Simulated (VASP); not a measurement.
Wanted: the native input for a VASP 6.6.1 run.

```
Task                   : single point
Functional             : PBEsol
Potentials or basis    : VASP PAW PBE potentials, release 64 (Mo_sv)
Cutoff                 : 500 eV
k mesh                 : 24 × 24 × 20
Occupations            : tetrahedron
Spin                   : no spin polarisation
Dipole correction      : no
Further INCAR settings : ALGO = Normal; EDIFF = 1e-06; NBANDS = 13
```

The structure of Mo lies in POSCAR:

```
Mo
1.0
    2.6499690891      0.0000000000      0.0000000000
   -1.3249845445      2.2949405504      0.0000000000
    0.0000000000      0.0000000000      2.7228062693
Mo
1
Direct
    0.0000000000      0.0000000000      0.5000000000
```

This isn't the form of Mo at room conditions, which is bcc.

One way to write it, as run:

INCAR

```
SYSTEM = Mo
ALGO     = Normal         ! electronic algorithm
EDIFF    = 1E-6           ! SCF threshold, eV
ENCUT    = 500            ! plane-wave cutoff, eV
GGA      = PS             ! functional
GGA_COMPAT= .False.      
ISIF     = 2              ! what is computed and relaxed
ISMEAR   = -5             ! smearing method
LASPH    = .True.         ! aspherical terms in the spheres
LCHARG   = .False.        ! write CHGCAR
LREAL    = .False.        ! projectors in reciprocal space
LWAVE    = .False.        ! write WAVECAR
NBANDS   = 13             ! bands
NELM     = 120            ! most SCF steps
PREC     = Accurate       ! precision mode
SIGMA    = 0.15           ! smearing width, eV
```

KPOINTS

```
k-points
0
Gamma
  24 24 20
  0 0 0
```

Potentials or basis: VASP PAW PBE potentials, release 64 (Mo_sv).

Launch:

```bash
$ cat potpaw_PBE.64/Mo_sv/POTCAR > POTCAR
$ mpirun -np 1 vasp_std > vasp.out
```

It gave:

* Pressure: 0.3 GPa
* Band gap on the k mesh: zero (bands 7 and 8 overlap by 1.95 eV)

Caveat: the stress differs along the axes, from -21 to 11 GPa; the PAW data sets were made with another functional, which shifts forces and pressure a little; tetrahedron occupations give inexact forces and stress in metals.

It took 2.4 min on 1 thread of Intel Xeon 8481C, on a shared host, peak memory 0.26 GiB.
